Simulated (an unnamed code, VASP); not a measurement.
# SiRu: VASP beside the unnamed code

```
Si Ru
1.0
     2.90980    0.00000    0.00000
     0.00000    2.90980    0.00000
     0.00000    0.00000    2.90980
Si Ru
1 1
Direct
  0.00000 0.00000 0.00000
  0.50000 0.50000 0.50000
```

Alike in both runs: functional PBEsol; k mesh 14 × 14 × 14; occupations gaussian, width 0.1 eV; no spin polarisation.

The unnamed code relaxed the structure, and its values are those at the end. VASP's run is a single point on that final structure, the one shown.

```csv
,VASP,unnamed code
version,VASP 6.6.1,unnamed code
potentials or method,"VASP PAW PBE potentials, release 64 (Si, Ru_pv), cutoff 500 eV","scalar-relativistic, plane waves, PAW"
valence electrons in the cell,18,20
```

|  | VASP | unnamed code | unnamed code less VASP |
| --- | --- | --- | --- |
| gap on the k mesh at the Fermi level (eV) | none | none | - |
| pressure (GPa) | 0.1 | -0.1 | -0.22 |

VASP's potentials were made for PBE, not for PBEsol. A gap of «none» marks a metal or a gap that the smearing closes. VASP's potentials hold 18 valence electrons a cell and the unnamed code's 20, so a difference there can come from the potentials and not from the codes.

Cost of the runs:

|  | VASP | unnamed code |
| --- | --- | --- |
| wall time | not given | 8.3 s |
| run on | 1 core | 1 thread |
| processor | AMD EPYC 7R43 (Zen 3) | Arm Neoverse V1 |
| launch command | `mpirun -np 1 vasp_std > vasp.out` | `dft run input.yaml --threads 1 --pin off --max-ram 2560MiB --backend cpu --events-out ev --progress --plain --runs-dir out` |

Each time is that of a single run on a shared host, so it is rough. The unnamed code's time covers its whole relaxation, of 3 steps. The unnamed code was a development build.
